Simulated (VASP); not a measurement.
# VO2 (P4_2/mnm) in VASP: further runs

The runs below take VO2 through single point, with PBEsol.

Everything below comes from runs of VASP 6.6.1. Logs are shortened: lines on timing, memory, paths and dates and some standing lists are left out, and cuts for length are marked.

## Step 1: The cell of the first run

The structure is tetragonal, space group P4_2/mnm (No. 136). The conventional cell has a = 4.604 Å, b = 4.604 Å, c = 2.772 Å, α = 90.00°, β = 90.00°, γ = 90.00°. V (site symmetry mmm) has 6 O at 1.91 to 1.95 Å within 2.5 Å. O (site symmetry m2m) has 3 V at 1.91 to 1.95 Å within 2.5 Å.

## Step 2: Single point, PBEsol, collinear spin, ferromagnetic start (biaxial strain in the a-b plane: +1.5 %, then relaxed in part)

Input file INCAR:

```
PREC     = Accurate       # precision mode
ENCUT    = 600            # plane-wave cutoff, eV
EDIFF    = 1E-6           # SCF threshold, eV
ISMEAR   = 0              # smearing method
SIGMA    = 0.1            # smearing width, eV
LREAL    = False          # projectors in reciprocal space
LASPH    = True           # aspherical terms in the spheres
NELM     = 200            # most SCF steps
ALGO     = Normal         # electronic algorithm
ISIF     = 2              # what is computed and relaxed
LWAVE    = False          # write WAVECAR
LCHARG   = False          # write CHGCAR
ISPIN    = 2              # spin polarisation
MAGMOM   = -0.87 -0.87 0 0 0 0 # initial moments
LORBIT   = 11             # projections on sites
LMAXMIX  = 4              # l up to which the mixer works
GGA      = PS             # functional
NBANDS   = 38             # bands
GGA_COMPAT= False
```

Input file KPOINTS:

```
regular mesh
0
Gamma
  8 8 12
```

Input file POSCAR:

```
VO2
1.0
    4.6041686761      0.0000000000      0.0000000000
    0.0000000000      4.6041686761      0.0000000000
    0.0000000000      0.0000000000      2.7723134748
V O
2 4
Direct
    0.0000000000      0.0000000000      0.0000000000
    0.5000000000      0.5000000000      0.5000000000
    0.2991131525      0.2991131525      0.0000000000
    0.7008868475      0.7008868475      0.0000000000
    0.7991131525      0.2008868475      0.5000000000
    0.2008868475      0.7991131525      0.5000000000
```

Potentials or basis: VASP PAW PBE potentials, release 64 (V_sv, O).

Run with:

```bash
$ cat potpaw_PBE.64/V_sv/POTCAR potpaw_PBE.64/O/POTCAR > POTCAR
$ mpirun -np 1 vasp_std > vasp.out
```

OUTCAR:

```text
PREC = Accurate
   ENCUT = 600
   EDIFF = 1E-6
   ISMEAR = 0
   LREAL = False
   LASPH = True
   NELM = 200
   ISIF = 2
   ISPIN = 2
   LORBIT = 11
   GGA = PS

 ion  position               nearest neighbor table
   1  0.000  0.000  0.000-   5 1.91   6 1.91   5 1.91   6 1.91   3 1.95   4 1.95
   2  0.500  0.500  0.500-   3 1.91   4 1.91   3 1.91   4 1.91   5 1.95   6 1.95
   3  0.299  0.299  0.000-   2 1.91   2 1.91   1 1.95
   4  0.701  0.701  0.000-   2 1.91   2 1.91   1 1.95
   5  0.799  0.201  0.500-   1 1.91   1 1.91   2 1.95
   6  0.201  0.799  0.500-   1 1.91   1 1.91   2 1.95

  LATTYP: Found a simple tetragonal cell.
 ALAT       =     4.6041686761
 C/A-ratio  =     0.6021311706

  Lattice vectors:

 A1 = (   4.6041686761,   0.0000000000,   0.0000000000)
 A2 = (   0.0000000000,   4.6041686761,   0.0000000000)
 A3 = (   0.0000000000,   0.0000000000,   2.7723134748)

Analysis of symmetry for initial positions (statically):
=====================================================================
 Subroutine PRICEL returns:
 Original cell was already a primitive cell.

 Routine SETGRP: Setting up the symmetry group for a
 simple tetragonal supercell.

 Subroutine GETGRP returns: Found 16 space group operations
 (whereof  8 operations were pure point group operations)
 out of a pool of 16 trial point group operations.

The static configuration has the point symmetry D_2h.
 The point group associated with its full space group is D_4h.

Analysis of symmetry for dynamics (positions and initial velocities):
=====================================================================
 Subroutine PRICEL returns:
 Original cell was already a primitive cell.

 Routine SETGRP: Setting up the symmetry group for a
 simple tetragonal supercell.

 Subroutine GETGRP returns: Found 16 space group operations
 (whereof  8 operations were pure point group operations)
 out of a pool of 16 trial point group operations.

The dynamic configuration has the point symmetry D_2h.
 The point group associated with its full space group is D_4h.

Analysis of structural, dynamic, and magnetic symmetry:
=====================================================================
 Subroutine PRICEL returns:
 Original cell was already a primitive cell.

 Routine SETGRP: Setting up the symmetry group for a
 simple tetragonal supercell.

 Subroutine GETGRP returns: Found 16 space group operations
 (whereof  8 operations were pure point group operations)
 out of a pool of 16 trial point group operations.

The overall configuration has the point symmetry D_2h.
 The point group associated with its full space group is D_4h.

 Subroutine INISYM returns: Found 16 space group operations
 (whereof  8 operations are pure point group operations),
 and found     1 'primitive' translations

----------------------------------------------------------------------------------------

                                     Primitive cell

  volume of cell :      58.7685

  direct lattice vectors                    reciprocal lattice vectors
     4.604168676  0.000000000  0.000000000     0.217194475  0.000000000  0.000000000
     0.000000000  4.604168676  0.000000000     0.000000000  0.217194475  0.000000000
     0.000000000  0.000000000  2.772313475     0.000000000  0.000000000  0.360709569

  length of vectors
     4.604168676  4.604168676  2.772313475     0.217194475  0.217194475  0.360709569

  position of ions in fractional coordinates (direct lattice)
     0.000000000  0.000000000  0.000000000
     0.500000000  0.500000000  0.500000000
     0.299113152  0.299113152  0.000000000
     0.700886848  0.700886848  0.000000000
     0.799113152  0.200886848  0.500000000
     0.200886848  0.799113152  0.500000000

  ion indices of the primitive-cell ions
   primitive index   ion index
                 1           1
                 2           2
                 3           3
                 4           4
                 5           5
                 6           6

[... 40 lines left out ...]
  energy-cutoff  :      600.00
  volume of cell :       58.77
 maximum number of plane-waves:      1990
 NGX is ok and might be reduce to    40

 number of electron      50.0000005 magnetization      -1.9235923

 Free energy of the ion-electron system (eV)
  ---------------------------------------------------
  ext. energy  EPLUGINS =         0.00000000
  ---------------------------------------------------
  free energy    TOTEN  =       -54.62120007 eV

  energy without entropy =      -54.60487540  energy(sigma->0) =      -54.61303774

 E-fermi :   6.2779     XC(G=0): -12.0782

 val. band max:        6.2749420357   @ k =   0.2500   0.0000   0.0000
 cond. band min:       6.2792560086   @ k =   0.5000   0.3750   0.0000
 fundamental gap:      0.0043139729
 Fermi energy:         6.2779298034

 spin component 1

 k-point     1 :       0.0000    0.0000    0.0000
  band No.  band energies     occupation
      1     -58.5340      1.00000
      2     -58.5243      1.00000
      3     -32.5021      1.00000
      4     -32.5021      1.00000
      5     -32.4132      1.00000
      6     -32.4027      1.00000
[... 949 lines left out ...]
     36      15.7115      0.00000
     37      18.7438      0.00000

 [... further k-points ...]

 spin component 2

 k-point     1 :       0.0000    0.0000    0.0000
  band No.  band energies     occupation
      1     -59.5522      1.00000
      2     -59.5430      1.00000
      3     -33.5069      1.00000
      4     -33.5069      1.00000
      5     -33.4157      1.00000
      6     -33.4157      1.00000
[... 949 lines left out ...]
     36      15.5954      0.00000
     37      18.4882      0.00000

 [... further k-points ...]

 [bands above 37 left out]

------------------------ aborting loop because EDIFF is reached ----------------------------------------

  FORCE on cell =-STRESS in cart. coord.  units (eV):
  Direction    XX          YY          ZZ          XY          YZ          ZX
  --------------------------------------------------------------------------------------
  -------------------------------------------------------------------------------------
  Total       -2.1803619     -2.1803619      0.2699774      0.0000000      0.0000000      0.0000000
  in kB      -59.4421313    -59.4421313      7.3602616      0.0000000      0.0000000      0.0000000
  external PRESSURE =     -37.1746670 kB  Pullay stress =       0.0000000 kB

 VOLUME and BASIS-vectors are now :
 -----------------------------------------------------------------------------
  energy-cutoff  :      600.00
  volume of cell :       58.77
      direct lattice vectors                 reciprocal lattice vectors
     4.604168676  0.000000000  0.000000000     0.217194475  0.000000000  0.000000000
     0.000000000  4.604168676  0.000000000     0.000000000  0.217194475  0.000000000
     0.000000000  0.000000000  2.772313475     0.000000000  0.000000000  0.360709569

 POSITION                                       TOTAL-FORCE (eV/Angst)
 -----------------------------------------------------------------------------------
      0.00000      0.00000      0.00000         0.000000      0.000000      0.000000
      2.30208      2.30208      1.38616         0.000000      0.000000      0.000000
      1.37717      1.37717      0.00000        -0.021955     -0.021955      0.000000
      3.22700      3.22700      0.00000         0.021955      0.021955      0.000000
      3.67925      0.92492      1.38616        -0.021955      0.021955      0.000000
      0.92492      3.67925      1.38616         0.021955     -0.021955      0.000000
 -----------------------------------------------------------------------------------
    total drift:                                0.000000     -0.000000     -0.000000

  FREE ENERGIE OF THE ION-ELECTRON SYSTEM (eV)
  ---------------------------------------------------
  free  energy   TOTEN  =       -54.6212000750 eV

  energy  without entropy=      -54.6048753986  energy(sigma->0) =      -54.61303774

 total charge

# of ion       s       p       d       tot
------------------------------------------
    1        2.290   6.354   2.947  11.592
    2        2.290   6.354   2.947  11.592
    3        1.564   3.461   0.000   5.025
    4        1.564   3.461   0.000   5.025
    5        1.564   3.461   0.000   5.025
    6        1.564   3.461   0.000   5.025
--------------------------------------------------
tot         10.837  26.551   5.894  43.282

 magnetization (x)

# of ion       s       p       d       tot
------------------------------------------
    1       -0.011  -0.012  -0.962  -0.985
    2       -0.011  -0.012  -0.962  -0.985
    3        0.002   0.040   0.000   0.042
    4        0.002   0.040   0.000   0.042
    5        0.002   0.040   0.000   0.042
    6        0.002   0.040   0.000   0.042
--------------------------------------------------
tot         -0.015   0.136  -1.924  -1.803
```

It took 5 min on 1 thread of Intel Xeon 6975P-C (Granite Rapids), shared host; peak memory 0.5 GiB.

Results:

* Free energy: -54.6212 eV
* Pressure: -3.7 GPa
* Largest force: 0.031 eV/Å
* Net moment: -1.92 μB per cell
* Site moments: V -0.98; O +0.04 μB
* Valence electrons inside the program's atomic spheres: V 11.59; O 5.03

Forces on the atoms (eV/Å):
```
V    0.000  0.000  0.000
V    0.000  0.000  0.000
O   -0.022 -0.022  0.000
O    0.022  0.022  0.000
O   -0.022  0.022  0.000
O    0.022 -0.022  0.000
```

Caveat: the cell differs from its parent crystal (biaxial strain in the a-b plane: +1.5 %, then relaxed in part); the stress differs along the axes, from -6 to 1 GPa; the PAW data sets were made with another functional, which shifts forces and pressure a little; semilocal functionals often make such compounds metallic where correlation or magnetic order opens a gap, which also shifts bond lengths.

## Step 3: Single point, PBEsol, collinear spin, ferromagnetic start

This run uses another cell than the first one, of 9.61 Å³/atom.

Input file INCAR:

```
SYSTEM = VO2
PREC     = Accurate       ! precision mode
ENCUT    = 600            ! plane-wave cutoff, eV
EDIFF    = 1E-6           ! SCF threshold, eV
ISMEAR   = 0              ! smearing method
SIGMA    = 0.1            ! smearing width, eV
LREAL    = .False.        ! projectors in reciprocal space
LASPH    = .True.         ! aspherical terms in the spheres
NELM     = 200            ! most SCF steps
ALGO     = Normal         ! electronic algorithm
ISIF     = 2              ! what is computed and relaxed
LWAVE    = .False.        ! write WAVECAR
LCHARG   = .False.        ! write CHGCAR
ISPIN    = 2              ! spin polarisation
MAGMOM   = -0.87 -0.87 0 0 0 0 ! initial moments
LORBIT   = 11             ! projections on sites
LMAXMIX  = 4              ! l up to which the mixer works
GGA      = PS             ! functional
NBANDS   = 38             ! bands
GGA_COMPAT= .False.
```

Input file KPOINTS:

```
regular mesh
0
Gamma
  8 8 12
  0 0 0
```

Input file POSCAR:

```
VO2
1.0
    4.5361267745      0.0000000000      0.0000000000
    0.0000000000      4.5361267745      0.0000000000
    0.0000000000      0.0000000000      2.8019205621
V O
2 4
Direct
    0.0000000000      0.0000000000      0.0000000000
    0.5000000000      0.5000000000      0.5000000000
    0.2988985820      0.2988985820      0.0000000000
    0.7011014180      0.7011014180      0.0000000000
    0.7988985820      0.2011014180      0.5000000000
    0.2011014180      0.7988985820      0.5000000000
```

Potentials or basis: VASP PAW PBE potentials, release 64 (V_sv, O).

Run with:

```bash
$ cat potpaw_PBE.64/V_sv/POTCAR potpaw_PBE.64/O/POTCAR > POTCAR
$ mpirun -np 1 vasp_std > vasp.out
```

It took 3.4 min on 1 thread of Intel Xeon 6975P-C (Granite Rapids), shared host; peak memory 0.47 GiB.

Results (log left out):

* Free energy: -54.6511 eV
* Pressure: 0.4 GPa
* Largest force: 0.022 eV/Å
* Band gap on the k mesh: zero (filled and empty bands overlap)
* Net moment: -1.97 μB per cell
* Site moments: V -1.01; O +0.04 μB
* Valence electrons inside the program's atomic spheres: V 11.62; O 5.04

Forces in eV/Å, atoms in the order of the input:
```
V    0.000  0.000  0.000
V    0.000  0.000  0.000
O   -0.016 -0.016  0.000
O    0.016  0.016  0.000
O   -0.016  0.016  0.000
O    0.016 -0.016  0.000
```

Stress tensor (GPa, compression positive):
```
0.24 0.00 0.00
0.00 0.24 0.00
0.00 0.00 0.61
```

Levels at points of the mesh, in eV from the Fermi level:
Spin up:
```
           k point  band 22  band 23  band 24  band 25  band 26  band 27
(0.00, 0.00, 0.00)    -2.11    -2.11    -1.57     0.02     0.05     0.71
(0.50, 0.00, 0.00)    -3.20    -2.37    -2.37     0.65     0.65     1.43
(0.50, 0.50, 0.00)    -2.95    -2.85    -2.85    -0.03    -0.03     0.86
(0.00, 0.00, 0.50)    -4.14    -3.22    -3.22     1.34     1.34     1.77
(0.50, 0.00, 0.50)    -3.79    -2.73    -2.73     0.17     0.17     1.75
(0.50, 0.50, 0.50)    -3.03    -2.34    -2.34     0.98     0.98     1.36
```
Spin down:
```tsv
k point	band 24	band 25	band 26	band 27	band 28	band 29
(0.00, 0.00, 0.00)	-1.60	-1.09	-0.90	-0.32	-0.32	-0.27
(0.50, 0.00, 0.00)	-2.33	-0.36	-0.36	0.35	0.35	1.02
(0.50, 0.50, 0.00)	-2.81	-1.08	-1.08	-0.30	-0.30	1.45
(0.00, 0.00, 0.50)	-3.27	0.42	0.42	0.66	0.66	1.07
(0.50, 0.00, 0.50)	-2.66	-0.91	-0.91	0.64	0.64	1.36
(0.50, 0.50, 0.50)	-2.34	0.07	0.07	0.43	0.43	0.65
```

Caveat: the PAW data sets were made with another functional, which shifts forces and pressure a little; semilocal functionals often make such compounds metallic where correlation or magnetic order opens a gap, which also shifts bond lengths.

## Step 4: Single point, PBEsol, collinear spin, ferromagnetic start (biaxial strain in the a-b plane: -4.5 %, then relaxed in part)

Input file INCAR:

```
PREC = Accurate
ENCUT = 600
EDIFF = 1E-6
ISMEAR = 0
SIGMA = 0.1
LREAL = F
LASPH = T
NELM = 200
ALGO = Normal
ISIF = 2
LWAVE = F
LCHARG = T
ISPIN = 2
MAGMOM = -0.87 -0.87 0 0 0 0
LORBIT = 11
LMAXMIX = 4
GGA = PS
LELF = T
LVHAR = T
NBANDS = 38
GGA_COMPAT = F
```

Input file KPOINTS:

```
Automatic mesh
0
Gamma
  8 8 12
```

Input file POSCAR:

```
VO2
1.0
    4.3320010857      0.0000000000      0.0000000000
    0.0000000000      4.3320010857      0.0000000000
    0.0000000000      0.0000000000      2.9184674025
V O
2 4
Direct
    0.0000000000      0.0000000000      0.0000000000
    0.5000000000      0.5000000000      0.5000000000
    0.3010832494      0.3010832494      0.0000000000
    0.6989167506      0.6989167506      0.0000000000
    0.8010832494      0.1989167506      0.5000000000
    0.1989167506      0.8010832494      0.5000000000
```

Run with:

```bash
$ cat potpaw_PBE.64/V_sv/POTCAR potpaw_PBE.64/O/POTCAR > POTCAR
$ mpirun -np 1 vasp_std > vasp.out
```

Wall time 7.7 min (1 thread of Oxide Virtual Turin-like, shared host); peak memory 0.42 GiB.

The run converged. Its results:

- Free energy: -54.2861 eV
- Pressure: 15.1 GPa
- Largest force: 0.006 eV/Å
- Band gap on the k mesh: zero (filled and empty bands overlap)
- Net moment: -2.00 μB per cell
- Site moments: V -1.03; O +0.04 μB
- Valence electrons inside the program's atomic spheres: V 11.72; O 5.07

Forces on the atoms (eV/Å):
```
V    0.000  0.000  0.000
V    0.000  0.000  0.000
O   -0.004 -0.004  0.000
O    0.004  0.004  0.000
O   -0.004  0.004  0.000
O    0.004 -0.004  0.000
```

Stress tensor (GPa, compression positive):
```
22.17  0.00  0.00
 0.00 22.17  0.00
 0.00  0.00  0.91
```

Levels at points of the mesh, in eV from the Fermi level:
Spin up:
| k point | band 20 | band 21 | band 22 | band 23 | band 24 | band 25 | band 26 | band 27 | band 28 | band 29 |
| --- | --- | --- | --- | --- | --- | --- | --- | --- | --- | --- |
| (0.00, 0.00, 0.00) | -4.28 | -2.48 | -2.06 | -2.06 | -1.58 | 0.22 | 0.46 | 0.59 | 0.67 | 0.67 |
| (0.50, 0.00, 0.00) | -5.11 | -3.81 | -3.81 | -2.45 | -2.45 | 0.96 | 0.96 | 1.45 | 1.45 | 1.91 |
| (0.50, 0.50, 0.00) | -4.08 | -3.33 | -3.33 | -2.82 | -2.82 | 0.26 | 0.26 | 0.71 | 0.71 | 2.26 |
| (0.00, 0.00, 0.50) | -4.68 | -4.54 | -4.54 | -3.21 | -3.21 | 1.28 | 1.28 | 1.56 | 1.56 | 2.19 |
| (0.50, 0.00, 0.50) | -4.44 | -3.92 | -3.92 | -2.83 | -2.83 | 0.23 | 0.23 | 1.33 | 1.33 | 2.44 |
| (0.50, 0.50, 0.50) | -4.49 | -3.24 | -3.24 | -2.28 | -2.28 | 1.07 | 1.07 | 1.35 | 1.35 | 1.58 |
Spin down:
```tsv
k point	band 24	band 25	band 26	band 27	band 28	band 29
(0.00, 0.00, 0.00)	-1.48	-0.95	-0.55	-0.49	-0.46	-0.46
(0.50, 0.00, 0.00)	-2.39	-0.12	-0.12	0.40	0.40	1.00
(0.50, 0.50, 0.00)	-2.81	-0.85	-0.85	-0.43	-0.43	1.46
(0.00, 0.00, 0.50)	-3.24	0.11	0.11	0.68	0.68	1.32
(0.50, 0.00, 0.50)	-2.76	-0.82	-0.82	0.12	0.12	1.59
(0.50, 0.50, 0.50)	-2.24	0.14	0.14	0.21	0.21	0.59
```

Caveat: the cell differs from its parent crystal (biaxial strain in the a-b plane: -4.5 %, then relaxed in part); the stress differs along the axes, from 1 to 22 GPa; the PAW data sets were made with another functional, which shifts forces and pressure a little; semilocal functionals often make such compounds metallic where correlation or magnetic order opens a gap, which also shifts bond lengths.

## Step 5: Overview

| cell | gap on the mesh (eV) | pressure (GPa) | moment (μB) | largest force (eV/Å) |
| --- | --- | --- | --- | --- |
| a = 4.604, b = 4.604, c = 2.772 Å, 6 atoms, atomic positions A | none | -3.7 | 1.92 | 0.03 |
| a = 4.536, b = 4.536, c = 2.802 Å, 6 atoms, atomic positions B | none | 0.4 | 1.97 | 0.02 |
| a = 4.332, b = 4.332, c = 2.918 Å, 6 atoms, atomic positions C | none | 15.1 | 2.00 | 0.01 |

Alike in all rows: task single point; level PBEsol; potentials or basis VASP PAW PBE potentials, release 64 (V_sv, O); spin collinear, ferromagnetic start; k mesh 8 × 8 × 12; cutoff (eV) 600; smearing gaussian 0.1 eV.

Caveats: the PAW data sets were made with another functional, which shifts forces and pressure a little; semilocal functionals often make such compounds metallic where correlation or magnetic order opens a gap, which also shifts bond lengths; the stress differs along the axes, from -6 to 1 GPa (at least some runs); the stress differs along the axes, from 1 to 22 GPa (at least some runs).

Total energies depend on the potentials used, so only differences within one code and one set of settings carry meaning.
